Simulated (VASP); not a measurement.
# YbB2 (P6/mmm) in VASP: notebook

YbB2 is run at these levels: LDA; tasks: relaxation of cell and atoms, relaxation of shape and atoms at fixed volume.

Everything below comes from runs of VASP 6.6.1. Logs are shortened: lines on timing, memory, paths and dates and some standing lists are left out, and cuts for length are marked.

**1. The cell of the first run**

The structure is hexagonal, space group P6/mmm (No. 191). The conventional cell has a = 3.250 Å, b = 3.250 Å, c = 3.732 Å, α = 90.00°, β = 90.00°, γ = 120.00°. Within 3.5 Å of Yb (site symmetry 6/mmm) lie 12 B at 2.65 Å and 6 Yb at 3.25 Å. B (site symmetry -6m2) has 3 B at 1.88 Å within 2.5 Å.

**2. Relaxation of cell and atoms, LDA**

INCAR

```
SYSTEM = YbB2
  ALGO = Normal
  EDIFF = 1E-6
  EDIFFG = -0.002
  ENCUT = 600
  GGA = CA
  IBRION = 2
  ISIF = 3
  ISMEAR = 0
  LASPH = .TRUE.
  LCHARG = .FALSE.
  LREAL = .FALSE.
  LWAVE = .FALSE.
  NELM = 100
  NSW = 100
  PREC = Accurate
  SIGMA = 0.1
```

KPOINTS

```
k-points
0
G
  15 15 12
  0 0 0
```

POSCAR

```
YbB2
1.0
    3.2503000000      0.0000000000      0.0000000000
   -1.6251500000      2.8148423699      0.0000000000
    0.0000000000      0.0000000000      3.7315000000
Yb B
1 2
Direct
    0.0000000000      0.0000000000      0.0000000000
    0.3333333333      0.6666666667      0.5000000000
    0.6666666667      0.3333333333      0.5000000000
```

Potentials or basis: VASP PAW PBE potentials, release 64 (Yb, B).

On the command line:

```console
$ cat potpaw_PBE.64/Yb/POTCAR potpaw_PBE.64/B/POTCAR > POTCAR
$ mpirun -np 1 vasp_std > vasp.out
```

OUTCAR:

```text
SYSTEM = YbB2
   EDIFF = 1E-6
   EDIFFG = -0.002
   ENCUT = 600
   GGA = CA
   IBRION = 2
   ISIF = 3
   ISMEAR = 0
   LASPH = .TRUE.
   LREAL = .FALSE.
   NELM = 100
   NSW = 100
   PREC = Accurate

 ion  position               nearest neighbor table
   1  0.000  0.000  0.000-   2 2.65   3 2.65   2 2.65   3 2.65   2 2.65   2 2.65   3 2.65   3 2.65
                             3 2.65   3 2.65   2 2.65   2 2.65
   2  0.333  0.667  0.500-   3 1.88   3 1.88   3 1.88   1 2.65   1 2.65   1 2.65   1 2.65   1 2.65
                             1 2.65
   3  0.667  0.333  0.500-   2 1.88   2 1.88   2 1.88   1 2.65   1 2.65   1 2.65   1 2.65   1 2.65
                             1 2.65

  LATTYP: Found a hexagonal cell.
 ALAT       =     3.2503000000
 C/A-ratio  =     1.1480478725

  Lattice vectors:

 A1 = (   3.2503000000,   0.0000000000,   0.0000000000)
 A2 = (  -1.6251500000,   2.8148423699,   0.0000000000)
 A3 = (   0.0000000000,   0.0000000000,   3.7315000000)

Analysis of symmetry for initial positions (statically):
=====================================================================
 Subroutine PRICEL returns:
 Original cell was already a primitive cell.

 Routine SETGRP: Setting up the symmetry group for a
 hexagonal supercell.

 Subroutine GETGRP returns: Found 24 space group operations
 (whereof 24 operations were pure point group operations)
 out of a pool of 24 trial point group operations.

The static configuration has the point symmetry D_6h.

Analysis of symmetry for dynamics (positions and initial velocities):
=====================================================================
 Subroutine PRICEL returns:
 Original cell was already a primitive cell.

 Routine SETGRP: Setting up the symmetry group for a
 hexagonal supercell.

 Subroutine GETGRP returns: Found 24 space group operations
 (whereof 24 operations were pure point group operations)
 out of a pool of 24 trial point group operations.

The dynamic configuration has the point symmetry D_6h.

 Subroutine INISYM returns: Found 24 space group operations
 (whereof 24 operations are pure point group operations),
 and found     1 'primitive' translations

----------------------------------------------------------------------------------------

                                     Primitive cell

  volume of cell :      34.1398

  direct lattice vectors                    reciprocal lattice vectors
     3.250300000  0.000000000  0.000000000     0.307663908  0.177629840  0.000000000
    -1.625150000  2.814842370  0.000000000     0.000000000  0.355259680  0.000000000
     0.000000000  0.000000000  3.731500000     0.000000000  0.000000000  0.267988744

  length of vectors
     3.250300000  3.250300000  3.731500000     0.355259680  0.355259680  0.267988744

  position of ions in fractional coordinates (direct lattice)
     0.000000000  0.000000000  0.000000000
     0.333333333  0.666666667  0.500000000
     0.666666667  0.333333333  0.500000000

  ion indices of the primitive-cell ions
   primitive index   ion index
                 1           1
                 2           2
                 3           3

----------------------------------------------------------------------------------------

 KPOINTS: k-points

Automatic generation of k-mesh.
 Grid dimensions read from file:
 generate k-points for:   15   15   12

 Generating k-lattice:

  Cartesian coordinates                     Fractional coordinates (reciprocal lattice)
     0.020510927  0.011841989  0.000000000     0.066666667  0.000000000  0.000000000
     0.000000000  0.023683979  0.000000000     0.000000000  0.066666667  0.000000000
     0.000000000  0.000000000  0.022332395     0.000000000  0.000000000  0.083333333

  Length of vectors
     0.023683979  0.023683979  0.022332395

  Shift w.r.t. Gamma in fractional coordinates (k-lattice)
     0.000000000  0.000000000  0.000000000

 Subroutine IBZKPT returns following result:
 ===========================================

 Found    189 irreducible k-points:

 Following reciprocal coordinates:
            Coordinates               Weight
  0.000000  0.000000  0.000000      1.000000
  0.066667  0.000000  0.000000      6.000000
  0.133333  0.000000  0.000000      6.000000
  0.200000  0.000000  0.000000      6.000000
  0.266667  0.000000  0.000000      6.000000
  0.333333  0.000000  0.000000      6.000000
[... 16 lines left out ...]
  0.333333  0.200000  0.000000     12.000000
  0.400000  0.200000  0.000000      6.000000
 [... further k-points ...]
   k-points           NKPTS =    189   k-points in BZ     NKDIM =    189   number of bands    NBANDS=     19
   number of dos      NEDOS =    301   number of ions     NIONS =      3
   total plane-waves  NPLWV =  23520
   dimension x,y,z NGX =    28 NGY =   28 NGZ =   30
   dimension x,y,z NGXF=    56 NGYF=   56 NGZF=   60
   ions per type =               1   2
   NGX,Y,Z   is equivalent  to a cutoff of  14.32, 14.32, 13.37 a.u.
   NGXF,Y,Z  is equivalent  to a cutoff of  28.64, 28.64, 26.73 a.u.
 SYSTEM =  YbB2
   PREC   = accura    normal or accurate (medium, high low for compatibility)
   ISTART =      0    job   : 0-new  1-cont  2-samecut
   ICHARG =      2    charge: 1-file 2-atom 10-const
   ISPIN  =      1    spin polarized calculation?
   LNONCOLLINEAR =      F non collinear calculations
   LSORBIT =      F    spin-orbit coupling
   LASPH  =      T    aspherical Exc in radial PAW
   ENCUT  =  600.0 eV  44.10 Ry    6.64 a.u.   6.49  6.49  7.45*2*pi/ulx,y,z
   NELM   =    100;   NELMIN=  2; NELMDL= -5     # of ELM steps
   EDIFF  = 0.1E-05   stopping-criterion for ELM
   LREAL  =      F    real-space projection
   EDIFFG = -.2E-02   stopping-criterion for IOM
   NSW    =    100    number of steps for IOM
   IBRION =      2    ionic relax: 0-MD 1-quasi-New 2-CG
   NFREE  =      1    steps in history (QN), initial steepest desc. (CG)
   ISIF   =      3    stress and relaxation
   ISYM   =      2    0-nonsym 1-usesym 2-fastsym
   POTIM  = 0.5000    time-step for ionic-motion
   TEBEG  =    0.0;   TEEND  =   0.0 temperature during run
   PSTRESS=    0.0 pullay stress
   NELECT =      30.0000    total number of electrons
   NUPDOWN=      -1.0000    fix difference up-down
   EMIN   =  10.00;   EMAX   =-10.00  energy-range for DOS
   EFERMI =   0.00;   METHOD = LEGACY
   ISMEAR =     0;   SIGMA  =   0.10  broadening in eV -4-tet -1-fermi 0-gaus
   EFERMI_NEDOS =   21; number of points for ismear=-14 and -15
   IALGO  =     38    algorithm
   IMIX   =      4    mixing-type and parameters
     AMIX     =   0.40;   BMIX     =  1.00
     AMIX_MAG =   1.60;   BMIX_MAG =  1.00
  volume/ion in A,a.u.               =      11.38        76.80
  Fermi-wavevector in a.u.,A,eV,Ry     =   1.568056  2.963196 33.454003  2.458800
  Thomas-Fermi vector in A             =   2.670144
   LORBIT       =      0    0 simple, 1 ext, 2 COOP (PROOUT), +10 PAW based schemes
   GGA     = CA    functional components
   LHFCALC =     F    Hartree Fock is set to
   AEXX    =    0.0000 exact exchange contribution
   IVDW    =     0    specifies the selected vdW correction
   LEPSILON=     F    determine dielectric tensor
   LRPA    =     F    only Hartree local field effects (RPA)
 conjugate gradient relaxation of ions
 non-spin polarized calculation
 Gauss-broadening in eV      SIGMA  =   0.10
  energy-cutoff  :      600.00
  volume of cell :       34.14
 maximum number of plane-waves:      1166
 NGX is ok and might be reduce to    28

--------------------------------------- Ionic step        1  -------------------------------------------

 number of electron      29.9999995 magnetization

 Free energy of the ion-electron system (eV)
  ---------------------------------------------------
  ext. energy  EPLUGINS =         0.00000000
  ---------------------------------------------------
  free energy    TOTEN  =       -20.32756432 eV

  energy without entropy =      -20.31025112  energy(sigma->0) =      -20.31890772

------------------------ aborting loop because EDIFF is reached ----------------------------------------

  FORCE on cell =-STRESS in cart. coord.  units (eV):
  Direction    XX          YY          ZZ          XY          YZ          ZX
  --------------------------------------------------------------------------------------
  -------------------------------------------------------------------------------------
  Total       -2.0579180     -2.0579180     -0.3203354      0.0000000     -0.0000000      0.0000000
  in kB      -96.5778818    -96.5778818    -15.0333065      0.0000000     -0.0000000      0.0000000
  external PRESSURE =     -69.3963567 kB  Pullay stress =       0.0000000 kB
[... 92 lines left out ...]
  FREE ENERGIE OF THE ION-ELECTRON SYSTEM (eV)
  ---------------------------------------------------
  free  energy   TOTEN  =       -20.3687852712 eV

  energy  without entropy=      -20.3519630820  energy(sigma->0) =      -20.36037418

[... ionic steps 4 to 70 ...]

--------------------------------------- Ionic step       71  -------------------------------------------

 number of electron      30.0000013 magnetization

------------------------ aborting loop because EDIFF is reached ----------------------------------------

  FORCE on cell =-STRESS in cart. coord.  units (eV):
  Direction    XX          YY          ZZ          XY          YZ          ZX
  --------------------------------------------------------------------------------------
  -------------------------------------------------------------------------------------
  Total       -0.0894992     -0.0894992     -0.0885347      0.0000000      0.0000000     -0.0000000
  in kB       -4.3688209     -4.3688209     -4.3217380      0.0000000      0.0000000     -0.0000000
  external PRESSURE =      -4.3531266 kB  Pullay stress =       0.0000000 kB
[... 59 lines left out ...]
  energy  without entropy=      -20.3564702008  energy(sigma->0) =      -20.36487563

--------------------------------------- Ionic step       73  -------------------------------------------

 number of electron      30.0000013 magnetization

 Free energy of the ion-electron system (eV)
  ---------------------------------------------------
  ext. energy  EPLUGINS =         0.00000000
  ---------------------------------------------------
  free energy    TOTEN  =       -20.37328105 eV

  energy without entropy =      -20.35647222  energy(sigma->0) =      -20.36487664

 E-fermi :   4.0206     XC(G=0): -12.7747

 val. band max:        4.0168455637   @ k =   0.4667   0.0000   0.4167
 cond. band min:       4.0237484273   @ k =   0.0667   0.0667   0.1667
 fundamental gap:      0.0069028636
 Fermi energy:         4.0205813029

 k-point     1 :       0.0000    0.0000    0.0000
  band No.  band energies     occupation
      1     -46.5055      2.00000
      2     -18.9398      2.00000
      3     -18.4503      2.00000
      4     -18.4503      2.00000
      5      -7.1365      2.00000
      6       2.4447      2.00000
[... 11 lines left out ...]
     18      10.6478      0.00000
     19      11.1184      0.00000
[... 489 lines left out ...]
      3     -18.9947      2.00000
      4     -18.6796      2.00000
      5      -2.5645      2.00000
      6      -2.5080      2.00000
[... 11 lines left out ...]
     18       9.6708      0.00000
     19      11.8414      0.00000

 [... further k-points ...]

------------------------ aborting loop because EDIFF is reached ----------------------------------------

  FORCE on cell =-STRESS in cart. coord.  units (eV):
  Direction    XX          YY          ZZ          XY          YZ          ZX
  --------------------------------------------------------------------------------------
  -------------------------------------------------------------------------------------
  Total       -0.0024203     -0.0024203      0.0018435      0.0000000     -0.0000000      0.0000000
  in kB       -0.1181443     -0.1181443      0.0899890      0.0000000     -0.0000000      0.0000000
  external PRESSURE =      -0.0487665 kB  Pullay stress =       0.0000000 kB
[... 18 lines left out ...]
  FREE ENERGIE OF THE ION-ELECTRON SYSTEM (eV)
  ---------------------------------------------------
  free  energy   TOTEN  =       -20.3732810498 eV

  energy  without entropy=      -20.3564722230  energy(sigma->0) =      -20.36487664

 reached required accuracy - stopping structural energy minimisation
```

It took 51 min on 1 thread of AMD EPYC 9R45 (Zen 5), shared host; peak memory 0.31 GiB.

What came out:

```yaml
Free_energy: -20.3733 eV
Relaxed_volume: 10.94 Å³/atom
Relaxed_cell: a = 3.173 Å, b = 3.173 Å, c = 3.765 Å, α = 90.00°, β = 90.00°, γ = 120.00°
Space_group_after_relaxing_to_0.1_Å: P6/mmm (No. 191)
Energy_gained_by_relaxing: 15.2 meV/atom
Ionic_steps: 73
Pressure_after_relaxing: 0.0 GPa
Band_gap_on_the_k_mesh: zero (bands 15 and 16 overlap by 1.40 eV)
```

Step by step:
| step | energy change (eV) | largest force (eV/Å) | pressure (GPa) | volume (Å³) |
| --- | --- | --- | --- | --- |
| 1 | 0.0000 | 0.0000 | -6.94 | 34.14 |
| 3 | -0.0412 | 0.0000 | 0.17 | 32.66 |
| 5 | -0.0413 | 0.0000 | 2.43 | 32.57 |
| 7 | -0.0396 | 0.0000 | -2.92 | 33.45 |
| 9 | -0.0433 | 0.0000 | -1.14 | 33.10 |
| 11 | -0.0435 | 0.0000 | -0.97 | 33.00 |
| 13 | -0.0455 | 0.0000 | -0.20 | 32.88 |
| 15 | -0.0456 | 0.0000 | -0.32 | 32.91 |
| 17 | -0.0456 | 0.0000 | -0.38 | 32.91 |
| 19 | -0.0454 | 0.0000 | 0.55 | 32.69 |
| 21 | -0.0457 | 0.0000 | 0.15 | 32.81 |
| 23 | -0.0457 | 0.0000 | -0.75 | 32.80 |
| 25 | -0.0457 | 0.0000 | 0.37 | 32.79 |
| 27 | -0.0457 | 0.0000 | 0.30 | 32.80 |
| 29 | -0.0457 | 0.0000 | 0.08 | 32.80 |
| 31 | -0.0457 | 0.0000 | 0.25 | 32.83 |
| 33 | -0.0457 | 0.0000 | -1.28 | 32.88 |
| 35 | -0.0457 | 0.0000 | 0.02 | 32.83 |
| 37 | -0.0457 | 0.0000 | 0.21 | 32.82 |
| 39 | -0.0457 | 0.0000 | -0.32 | 32.83 |
| 41 | -0.0457 | 0.0000 | -0.34 | 32.83 |
| 43 | -0.0457 | 0.0000 | -0.12 | 32.83 |
| 45 | -0.0457 | 0.0000 | 0.17 | 32.82 |
| 47 | -0.0457 | 0.0000 | 0.11 | 32.82 |
| 49 | -0.0457 | 0.0000 | 0.01 | 32.82 |
| 51 | -0.0457 | 0.0000 | -0.38 | 32.82 |
| 53 | -0.0457 | 0.0000 | -0.56 | 32.82 |
| 55 | -0.0457 | 0.0000 | -0.03 | 32.82 |
| 57 | -0.0457 | 0.0000 | -0.42 | 32.82 |
| 59 | -0.0457 | 0.0000 | -0.03 | 32.82 |
| 61 | -0.0457 | 0.0000 | -0.44 | 32.82 |
| 63 | -0.0457 | 0.0000 | -1.10 | 32.82 |
| 65 | -0.0457 | 0.0000 | -0.27 | 32.82 |
| 67 | -0.0457 | 0.0000 | -0.42 | 32.82 |
| 69 | -0.0457 | 0.0000 | -0.25 | 32.82 |
| 71 | -0.0457 | 0.0000 | -0.44 | 32.82 |
| 73 | -0.0457 | 0.0000 | 0.00 | 32.82 |

Final structure:
```xyz
3
Lattice="3.1726 0.0000 0.0000 -1.5863 2.7476 0.0000 0.0000 0.0000 3.7652" Properties=species:S:1:pos:R:3 pbc="T T T"
Yb    0.0000    0.0000    0.0000
B     0.0000    1.8317    1.8826
B     1.5863    0.9159    1.8826
```

Caveat: the PAW data sets were made with another functional, which shifts forces and pressure a little; spin-orbit coupling is left out, which moves the levels of the heavy elements. Zero-point motion and thermal expansion aren't in these numbers.

**3. Relaxation of shape and atoms at fixed volume, LDA (11.52 Å³/atom)**

This run uses another cell than the first one, of 11.52 Å³/atom.

INCAR

```
PREC = Accurate
ENCUT = 600
EDIFF = 1E-7
ISMEAR = 0
SIGMA = 0.1
LREAL = False
LASPH = True
NELM = 60
ALGO = Normal
ISIF = 4
LWAVE = False
LCHARG = False
GGA = CA
IBRION = 2
NSW = 50
EDIFFG = -0.01
```

KPOINTS

```
regular mesh
0
Gamma
  15 15 12
```

POSCAR

```
YbB2
1.0
    3.2269294683      0.0000000000      0.0000000000
   -1.6134647341      2.7946028957      0.0000000000
    0.0000000000      0.0000000000      3.8336632906
Yb B
1 2
Direct
    0.0000000000      0.0000000000      0.0000000000
    0.3333333333      0.6666666667      0.5000000000
    0.6666666667      0.3333333333      0.5000000000
```

Potentials or basis: VASP PAW PBE potentials, release 64 (Yb, B).

On the command line:

```console
$ cat potpaw_PBE.64/Yb/POTCAR potpaw_PBE.64/B/POTCAR > POTCAR
$ mpirun -np 1 vasp_std > vasp.out
```

Wall time 5.9 min (1 thread of AMD EPYC 9R45 (Zen 5), shared host); peak memory 0.28 GiB.

It converged, with:

```
Free energy               : -20.3302 eV
Energy gained by relaxing : 0.0 meV/atom
Ionic steps               : 2
Pressure after relaxing   : -7.7 GPa
Band gap on the k mesh    : zero (bands 15 and 16 overlap by 1.32 eV)
```

Stress tensor (GPa, compression positive):
```
-7.78  0.00  0.00
 0.00 -7.78  0.00
 0.00  0.00 -7.68
```

Final structure:
```
Yb B
1.0
     3.22527    0.00000    0.00000
    -1.61263    2.79317    0.00000
     0.00000    0.00000    3.83761
Yb B
1 2
Direct
  0.00000 0.00000 0.00000
  0.33333 0.66667 0.50000
  0.66667 0.33333 0.50000
```

Levels at points of the mesh, in eV from the Fermi level:
```
           k point  band 13  band 14  band 15  band 16  band 17  band 18
(0.00, 0.00, 0.00)    -0.33    -0.33    -0.33     0.06     6.39     6.39
(0.00, 0.00, 0.50)    -0.31     1.02     1.02     3.61     3.61     3.84
```

Caveat: the PAW data sets were made with another functional, which shifts forces and pressure a little; spin-orbit coupling is left out, which moves the levels of the heavy elements. Spin polarisation is off, so any magnetic state and its effect on volume and gap are missing.

[end of part 1 of 2]
